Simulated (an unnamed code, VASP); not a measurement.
# Sn in VASP and in the unnamed code

```
Sn
1.0
    -4.66849    0.00000    0.00000
     0.00000   -4.69193    0.00000
     0.00000    2.34596    8.63762
Sn
4
Direct
  0.50000 0.24386 0.48773
  0.00000 0.74696 0.49392
  0.50000 0.94891 0.89783
  0.00000 0.06047 0.12094
```

Alike in both runs: task single point; functional PBE; k mesh 8 × 8 × 8; occupations gaussian, width 0.1 eV; no spin polarisation.

|  | VASP | unnamed code |
| --- | --- | --- |
| version | VASP 6.6.1 | unnamed code |
| potentials or method | VASP PAW PBE potentials, release 64 (Sn_d) | scalar-relativistic, plane waves, PAW |
| plane-wave cutoff (eV) | 400 | 420 |
| valence electrons in the cell | 56 | 56 |

|  | VASP | unnamed code | unnamed code less VASP |
| --- | --- | --- | --- |
| gap on the k mesh at the Fermi level (eV) | none | none | - |
| rms of the force components (eV/Å) | 0.081 | 0.081 | -0.0003 |

Atom by atom the forces differ by 0.001 eV/Å (rms over components). A gap of «none» marks a metal or a gap that the smearing closes.

Time and hardware:

|  | VASP | unnamed code |
| --- | --- | --- |
| wall time | not given | 67 s |
| run on | 1 core | 2 threads |
| processor | virtual AMD Turin | Arm Neoverse N1 |
| launch command | `mpirun -np 1 vasp_std > vasp.out` | `dft run input.yaml --threads 2 --pin off --max-ram 4096MiB --backend cpu --events-out ev --progress --plain --runs-dir out` |

Each time is that of a single run on a shared host, so it is rough. A run may also have computed things that aren't shown. The unnamed code was a development build.
